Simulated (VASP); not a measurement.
# Sc4PbF2: single point with PBE

The system is Sc4PbF2.

```
CELL_PARAMETERS angstrom
6.91867 0.00000 0.00000
-3.45934 5.99175 0.00000
0.00000 0.00000 5.44388
ATOMIC_POSITIONS crystal
Sc 0.50000 0.00000 0.00000
Sc 0.00000 0.50000 0.00000
Sc 0.50000 0.50000 0.00000
Sc 0.00000 0.00000 0.50000
Pb 0.00000 0.00000 0.00000
F 0.33333 0.66667 0.00000
F 0.66667 0.33333 0.00000
```

The cell was generated, and may not be a known phase.

| Property | Result |
| --- | --- |
| Program | VASP 6.6.1 |
| Task | single point |
| Functional | PBE |
| Potentials or basis | VASP PAW PBE potentials, release 64 (Sc_sv, Pb_d, F) |
| Cutoff | 520 eV |
| k mesh | 6 × 6 × 4 |
| Occupations | gaussian, width 0.1 eV |
| Spin | no spin polarisation |

```
Pressure               : 0.1 GPa
Band gap on the k mesh : zero (bands 36 and 37 overlap by 0.46 eV)
```

Stress tensor (GPa, compression positive):
```
 0.25  0.00  0.00
 0.00  0.25  0.00
 0.00  0.00 -0.11
```

Levels at points of the mesh, in eV from the Fermi level:
```
           k point  band 33  band 34  band 35  band 36  band 37  band 38  band 39  band 40
(0.00, 0.00, 0.00)    -1.45    -0.70    -0.70    -0.51    -0.18    -0.18     0.42     0.48
(0.50, 0.00, 0.00)    -1.00    -0.96    -0.30     0.14     0.47     0.49     0.51     0.55
(0.00, 0.00, 0.50)    -1.66    -0.40    -0.40    -0.34    -0.30    -0.30    -0.01     0.61
(0.50, 0.00, 0.50)    -2.19    -0.11    -0.02     0.00     0.27     0.28     0.47     0.48
```

Run time: 2.5 min on 1 thread of Intel(R) Xeon(R) Platinum 8559C (Emerald Rapids), on a shared host, peak memory 0.44 GiB.

Caveat: spin-orbit coupling is left out, which moves the levels of the heavy elements.
